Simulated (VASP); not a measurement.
# Y (I4/mmm) in VASP: a series of runs, part 2 of 2

VASP 6.6.1. Earlier steps stand in the parts before.

### 4 Single point, PBEsol (strain +0.0750 x Voigt [0, 0, 1, 0, 0, 0])

INCAR

```
SYSTEM = Y
  PREC = Accurate
  ENCUT = 520
  EDIFF = 1E-6
  ISMEAR = 0
  SIGMA = 0.15
  LREAL = .FALSE.
  LASPH = .TRUE.
  NELM = 60
  ALGO = Fast
  ISIF = 2
  LWAVE = .FALSE.
  LCHARG = .TRUE.
  GGA = PS
  LELF = .TRUE.
  LVHAR = .TRUE.
  NBANDS = 12
```

KPOINTS

```
Automatic mesh
0
G
  16 16 16
  0 0 0
```

POSCAR

```
Y
1.0
    0.0000000000      2.4850000000      2.6713750000
    2.4850000000      0.0000000000      2.6713750000
    2.4850000000      2.4850000000      0.0000000000
Y
1
Direct
    0.0000000000      0.0000000000      0.0000000000
```

Command:

```console
$ cat potpaw_PBE.64/Y_sv/POTCAR > POTCAR
$ mpirun -np 1 vasp_std > vasp.out
```

It took 2.8 min on 1 thread of Intel Xeon 8481C, shared host; peak memory 0.29 GiB.

It converged, with:

```
Free energy            : -6.7800 eV
Pressure               : -2.6 GPa
Band gap on the k mesh : zero (an odd number of electrons rules out a gap without spin polarisation)
```

Stress tensor (GPa, compression positive):
```
-1.89  0.00  0.00
 0.00 -1.89  0.00
 0.00  0.00 -4.15
```

Levels at points of the mesh, in eV from the Fermi level:
```tsv
k point	band 2	band 3	band 4	band 5	band 6	band 7	band 8	band 9
(0.00, 0.00, 0.00)	-22.36	-22.36	-22.36	-4.75	1.37	1.98	1.98	3.25
(0.50, 0.00, 0.00)	-22.91	-22.46	-22.40	-1.97	0.60	1.28	1.93	5.00
(0.50, 0.50, 0.00)	-22.86	-22.51	-22.51	-1.80	-0.76	1.47	5.23	5.55
(0.50, 0.00, 0.50)	-22.88	-22.62	-22.53	-1.69	-0.88	2.32	5.06	5.23
```

Caveat: the cell differs from its parent crystal (strain +0.0750 x Voigt [0, 0, 1, 0, 0, 0]); the PAW data sets were made with another functional, which shifts forces and pressure a little.

### 5 Single point, PBEsol (strain +0.1125 x Voigt [0, 0, 1, 0, 0, 0])

INCAR

```
SYSTEM = Y
  PREC = Accurate
  ENCUT = 520
  EDIFF = 1E-6
  ISMEAR = 0
  SIGMA = 0.15
  LREAL = .FALSE.
  LASPH = .TRUE.
  NELM = 100
  ALGO = Normal
  ISIF = 2
  LWAVE = .FALSE.
  LCHARG = .FALSE.
  GGA = PS
  NBANDS = 12
```

KPOINTS is that of step 4.

POSCAR

```
Y
1.0
    0.0000000000      2.4850000000      2.7645625000
    2.4850000000      0.0000000000      2.7645625000
    2.4850000000      2.4850000000      0.0000000000
Y
1
Direct
    0.0000000000      0.0000000000      0.0000000000
```

Potentials or basis: VASP PAW PBE potentials, release 64 (Y_sv).

Command:

```console
$ cat potpaw_PBE.64/Y_sv/POTCAR > POTCAR
$ mpirun -np 1 vasp_std > vasp.out
```

OUTCAR:

```text
SYSTEM = Y
   PREC = Accurate
   ENCUT = 520
   EDIFF = 1E-6
   ISMEAR = 0
   LREAL = .FALSE.
   LASPH = .TRUE.
   NELM = 100
   ISIF = 2
   GGA = PS

 ion  position               nearest neighbor table
   1  0.000  0.000  0.000-

  LATTYP: Found a body centered tetragonal cell.
 ALAT       =     3.5143207025
 C/A-ratio  =     1.5733125881

  Lattice vectors:

 A1 = (  -2.4850000000,   0.0000000000,   2.7645625000)
 A2 = (   2.4850000000,   0.0000000000,   2.7645625000)
 A3 = (   0.0000000000,   2.4850000000,  -2.7645625000)

Analysis of symmetry for initial positions (statically):
=====================================================================
 Subroutine PRICEL returns:
 Original cell was already a primitive cell.

 Routine SETGRP: Setting up the symmetry group for a
 body centered tetragonal supercell.

 Subroutine GETGRP returns: Found 16 space group operations
 (whereof 16 operations were pure point group operations)
 out of a pool of 16 trial point group operations.

The static configuration has the point symmetry D_4h.

Analysis of symmetry for dynamics (positions and initial velocities):
=====================================================================
 Subroutine PRICEL returns:
 Original cell was already a primitive cell.

 Routine SETGRP: Setting up the symmetry group for a
 body centered tetragonal supercell.

 Subroutine GETGRP returns: Found 16 space group operations
 (whereof 16 operations were pure point group operations)
 out of a pool of 16 trial point group operations.

The dynamic configuration has the point symmetry D_4h.

 Subroutine INISYM returns: Found 16 space group operations
 (whereof 16 operations are pure point group operations),
 and found     1 'primitive' translations

----------------------------------------------------------------------------------------

                                     Primitive cell
[... 114 lines left out ...]
   GGA     = PS    functional components
   LHFCALC =     F    Hartree Fock is set to
   AEXX    =    0.0000 exact exchange contribution
   IVDW    =     0    specifies the selected vdW correction
   LEPSILON=     F    determine dielectric tensor
   LRPA    =     F    only Hartree local field effects (RPA)
 non-spin polarized calculation
 Gauss-broadening in eV      SIGMA  =   0.15
  energy-cutoff  :      520.00
  volume of cell :       34.14
 maximum number of plane-waves:       940
   NGX = 13   NGY = 13   NGZ = 13

 number of electron      11.0000000 magnetization

 Free energy of the ion-electron system (eV)
  ---------------------------------------------------
  ext. energy  EPLUGINS =         0.00000000
  ---------------------------------------------------
  free energy    TOTEN  =        -6.74393089 eV

  energy without entropy =       -6.72323539  energy(sigma->0) =       -6.73358314

 E-fermi :   2.7582     XC(G=0):  -9.3811

 val. band max:        2.7547938727   @ k =  -0.3125   0.5000   0.1875
 cond. band min:       2.7620040959   @ k =   0.4375   0.3125   0.1250
 fundamental gap:      0.0072102232
 Fermi energy:         2.7582186998

 k-point     1 :       0.0000    0.0000    0.0000
  band No.  band energies     occupation
      1     -39.9754      2.00000
      2     -19.7238      2.00000
      3     -19.7157      2.00000
      4     -19.7157      2.00000
      5      -1.9337      2.00000
      6       3.9330      0.00000
      7       4.8166      0.00000
      8       4.8166      0.00000
      9       5.6621      0.00000
     10       6.9312      0.00000
     11      11.7240      0.00000
     12      13.5930      0.00000
[... 331 lines left out ...]
 k-point    24 :      -0.0625    0.0625    0.0000
  band No.  band energies     occupation
      1     -39.9693      2.00000
      2     -19.7757      2.00000
      3     -19.7343      2.00000
      4     -19.7156      2.00000
      5      -1.6704      2.00000
      6       4.0865      0.00000
      7       4.4370      0.00000
      8       4.9319      0.00000
      9       5.7509      0.00000
     10       6.6386      0.00000
     11      12.2946      0.00000
     12      13.9046      0.00000

 [... further k-points ...]

------------------------ aborting loop because EDIFF is reached ----------------------------------------

  FORCE on cell =-STRESS in cart. coord.  units (eV):
  Direction    XX          YY          ZZ          XY          YZ          ZX
  --------------------------------------------------------------------------------------
  -------------------------------------------------------------------------------------
  Total       -0.5568779     -0.5568779     -1.2603874      0.0000000      0.0000000      0.0000000
  in kB      -26.1313216    -26.1313216    -59.1432870      0.0000000      0.0000000      0.0000000
  external PRESSURE =     -37.1353101 kB  Pullay stress =       0.0000000 kB

 VOLUME and BASIS-vectors are now :
 -----------------------------------------------------------------------------
  energy-cutoff  :      520.00
  volume of cell :       34.14
      direct lattice vectors                 reciprocal lattice vectors
     0.000000000  2.485000000  2.764562500    -0.201207243  0.201207243  0.180860444
     2.485000000  0.000000000  2.764562500     0.201207243 -0.201207243  0.180860444
     2.485000000  2.485000000  0.000000000     0.201207243  0.201207243 -0.180860444

 POSITION                                       TOTAL-FORCE (eV/Angst)
 -----------------------------------------------------------------------------------
      0.00000      0.00000      0.00000         0.000000      0.000000      0.000000
 -----------------------------------------------------------------------------------
    total drift:                               -0.000000     -0.000000     -0.000000

  FREE ENERGIE OF THE ION-ELECTRON SYSTEM (eV)
  ---------------------------------------------------
  free  energy   TOTEN  =        -6.7439308876 eV

  energy  without entropy=       -6.7232353886  energy(sigma->0) =       -6.73358314
```

Wall time 1.9 min (1 thread of Intel Xeon 8481C, shared host); peak memory 0.3 GiB.

What came out:

```yaml
Free_energy: -6.7439 eV
Pressure: -3.7 GPa
Band_gap_on_the_k_mesh: zero (an odd number of electrons rules out a gap without spin polarisation)
```

Caveat: the cell differs from its parent crystal (strain +0.1125 x Voigt [0, 0, 1, 0, 0, 0]); the cell stands under tension; the PAW data sets were made with another functional, which shifts forces and pressure a little.

### 6 Single point, PBEsol (strain +0.1312 x Voigt [0, 0, 1, 0, 0, 0])

INCAR

```
PREC = Accurate
ENCUT = 520
EDIFF = 1E-7
ISMEAR = 0
SIGMA = 0.15
LREAL = F
LASPH = T
NELM = 60
ALGO = Normal
ISIF = 2
LWAVE = F
LCHARG = F
GGA = PS
NBANDS = 12
```

KPOINTS

```
Automatic mesh
0
Gamma
  16 16 16
```

POSCAR

```
Y
1.0
    0.0000000000      2.4850000000      2.8110320000
    2.4850000000      0.0000000000      2.8110320000
    2.4850000000      2.4850000000      0.0000000000
Y
1
Direct
    0.0000000000      0.0000000000      0.0000000000
```

Potentials or basis: VASP PAW PBE potentials, release 64 (Y_sv).

Command:

```console
$ cat potpaw_PBE.64/Y_sv/POTCAR > POTCAR
$ mpirun -np 1 vasp_std > vasp.out
```

OUTCAR:

```text
PREC = Accurate
   ENCUT = 520
   EDIFF = 1E-7
   ISMEAR = 0
   LREAL = F
   LASPH = T
   NELM = 60
   ISIF = 2
   GGA = PS

 ion  position               nearest neighbor table
   1  0.000  0.000  0.000-

  LATTYP: Found a body centered tetragonal cell.
 ALAT       =     3.5143207025
 C/A-ratio  =     1.5997583818

  Lattice vectors:

 A1 = (  -2.4850000000,   0.0000000000,   2.8110320000)
 A2 = (   2.4850000000,   0.0000000000,   2.8110320000)
 A3 = (   0.0000000000,   2.4850000000,  -2.8110320000)

Analysis of symmetry for initial positions (statically):
=====================================================================
 Subroutine PRICEL returns:
 Original cell was already a primitive cell.

 Routine SETGRP: Setting up the symmetry group for a
 body centered tetragonal supercell.

 Subroutine GETGRP returns: Found 16 space group operations
 (whereof 16 operations were pure point group operations)
 out of a pool of 16 trial point group operations.

The static configuration has the point symmetry D_4h.

Analysis of symmetry for dynamics (positions and initial velocities):
=====================================================================
 Subroutine PRICEL returns:
 Original cell was already a primitive cell.

 Routine SETGRP: Setting up the symmetry group for a
 body centered tetragonal supercell.

 Subroutine GETGRP returns: Found 16 space group operations
 (whereof 16 operations were pure point group operations)
 out of a pool of 16 trial point group operations.

The dynamic configuration has the point symmetry D_4h.

 Subroutine INISYM returns: Found 16 space group operations
 (whereof 16 operations are pure point group operations),
 and found     1 'primitive' translations

----------------------------------------------------------------------------------------

                                     Primitive cell

  volume of cell :      34.7175

[... 112 lines left out ...]
   LHFCALC =     F    Hartree Fock is set to
   AEXX    =    0.0000 exact exchange contribution
   IVDW    =     0    specifies the selected vdW correction
   LEPSILON=     F    determine dielectric tensor
   LRPA    =     F    only Hartree local field effects (RPA)
 non-spin polarized calculation
 Gauss-broadening in eV      SIGMA  =   0.15
  energy-cutoff  :      520.00
  volume of cell :       34.72
 maximum number of plane-waves:       954
   NGX = 13   NGY = 13   NGZ = 13

 number of electron      11.0000000 magnetization

 Free energy of the ion-electron system (eV)
  ---------------------------------------------------
  ext. energy  EPLUGINS =         0.00000000
  ---------------------------------------------------
  free energy    TOTEN  =        -6.72144091 eV

  energy without entropy =       -6.69980796  energy(sigma->0) =       -6.71062443

 E-fermi :   2.6801     XC(G=0):  -9.3174

 val. band max:        2.6744726750   @ k =  -0.4375   0.2500   0.1250
 cond. band min:       2.6815847814   @ k =   0.4375   0.0625   0.2500
 fundamental gap:      0.0071121064
 Fermi energy:         2.6801218924

 k-point     1 :       0.0000    0.0000    0.0000
  band No.  band energies     occupation
      1     -40.1036      2.00000
      2     -19.8610      2.00000
      3     -19.8516      2.00000
      4     -19.8516      2.00000
      5      -1.9807      2.00000
      6       3.7615      0.00000
      7       4.7764      0.00000
      8       4.7764      0.00000
      9       5.4168      0.00000
     10       6.8627      0.00000
     11      11.6372      0.00000
     12      13.2925      0.00000
[... 331 lines left out ...]
 k-point    24 :      -0.0625    0.0625    0.0000
  band No.  band energies     occupation
      1     -40.0978      2.00000
      2     -19.9108      2.00000
      3     -19.8703      2.00000
      4     -19.8511      2.00000
      5      -1.7191      2.00000
      6       3.9169      0.00000
      7       4.3860      0.00000
      8       4.8894      0.00000
      9       5.5165      0.00000
     10       6.5678      0.00000
     11      12.1932      0.00000
     12      13.6249      0.00000

 [... further k-points ...]

------------------------ aborting loop because EDIFF is reached ----------------------------------------

  FORCE on cell =-STRESS in cart. coord.  units (eV):
  Direction    XX          YY          ZZ          XY          YZ          ZX
  --------------------------------------------------------------------------------------
  -------------------------------------------------------------------------------------
  Total       -0.6268093     -0.6268093     -1.4471237      0.0000000      0.0000000      0.0000000
  in kB      -28.9266040    -28.9266040    -66.7832695      0.0000000      0.0000000      0.0000000
  external PRESSURE =     -41.5454925 kB  Pullay stress =       0.0000000 kB

 VOLUME and BASIS-vectors are now :
 -----------------------------------------------------------------------------
  energy-cutoff  :      520.00
  volume of cell :       34.72
      direct lattice vectors                 reciprocal lattice vectors
     0.000000000  2.485000000  2.811032000    -0.201207243  0.201207243  0.177870618
     2.485000000  0.000000000  2.811032000     0.201207243 -0.201207243  0.177870618
     2.485000000  2.485000000  0.000000000     0.201207243  0.201207243 -0.177870618

 POSITION                                       TOTAL-FORCE (eV/Angst)
 -----------------------------------------------------------------------------------
      0.00000      0.00000      0.00000         0.000000     -0.000000      0.000000
 -----------------------------------------------------------------------------------
    total drift:                               -0.000000     -0.000000     -0.000000

  FREE ENERGIE OF THE ION-ELECTRON SYSTEM (eV)
  ---------------------------------------------------
  free  energy   TOTEN  =        -6.7214409089 eV

  energy  without entropy=       -6.6998079583  energy(sigma->0) =       -6.71062443
```

stdout:

```text
POSCAR found type information on POSCAR Y
 POSCAR found :  1 types and       1 ions
 scaLAPACK will be used
 -----------------------------------------------------------------------------
|                                                                             |
|                                                                             |
|     You enforced a specific xc type in the INCAR file but a different       |
|     I HOPE YOU KNOW WHAT YOU ARE DOING!                                     |
|                                                                             |
 -----------------------------------------------------------------------------

 LDA part: xc-table for (Slater+PW92), standard interpolation
 POSCAR, INCAR and KPOINTS ok, starting setup
 FFT: planning ... GRIDC
 FFT: planning ... GRID_SOFT
 FFT: planning ... GRID
 WAVECAR not read
 entering main loop
```

It took 2.1 min on 1 thread of Intel Xeon 8481C, shared host; peak memory 0.3 GiB.

Results:

- Free energy: -6.7214 eV
- Pressure: -4.2 GPa
- Band gap on the k mesh: zero (an odd number of electrons rules out a gap without spin polarisation)

Stress tensor (GPa, compression positive):
```
-2.89  0.00  0.00
 0.00 -2.89  0.00
 0.00  0.00 -6.68
```

Caveat: the cell differs from its parent crystal (strain +0.1312 x Voigt [0, 0, 1, 0, 0, 0]); the cell stands under tension; the PAW data sets were made with another functional, which shifts forces and pressure a little.

### 7 Overview

| cell | gap on the mesh (eV) | pressure (GPa) |
| --- | --- | --- |
| a = 3.385, b = 3.385, c = 3.514 Å, angles 58.7, 58.7, 62.5°, 1 atom | none | 3.7 |
| a = 3.449, b = 3.449, c = 3.514 Å, angles 59.4, 59.4, 61.3°, 1 atom | none | 1.8 |
| a = 3.648, b = 3.648, c = 3.514 Å, angles 61.2, 61.2, 57.6°, 1 atom | none | -2.6 |
| a = 3.717, b = 3.717, c = 3.514 Å, angles 61.8, 61.8, 56.4°, 1 atom | none | -3.7 |
| a = 3.752, b = 3.752, c = 3.514 Å, angles 62.1, 62.1, 55.9°, 1 atom | none | -4.2 |

Alike in all rows: task single point; level PBEsol; potentials or basis VASP PAW PBE potentials, release 64 (Y_sv); no spin polarisation; k mesh 16 × 16 × 16; cutoff (eV) 520; smearing gaussian 0.15 eV.

Caveats: the PAW data sets were made with another functional, which shifts forces and pressure a little; the cell stands under tension (at least some runs); the cell stands under pressure (at least some runs).

Absolute energies hang on the potentials; compare differences alone.
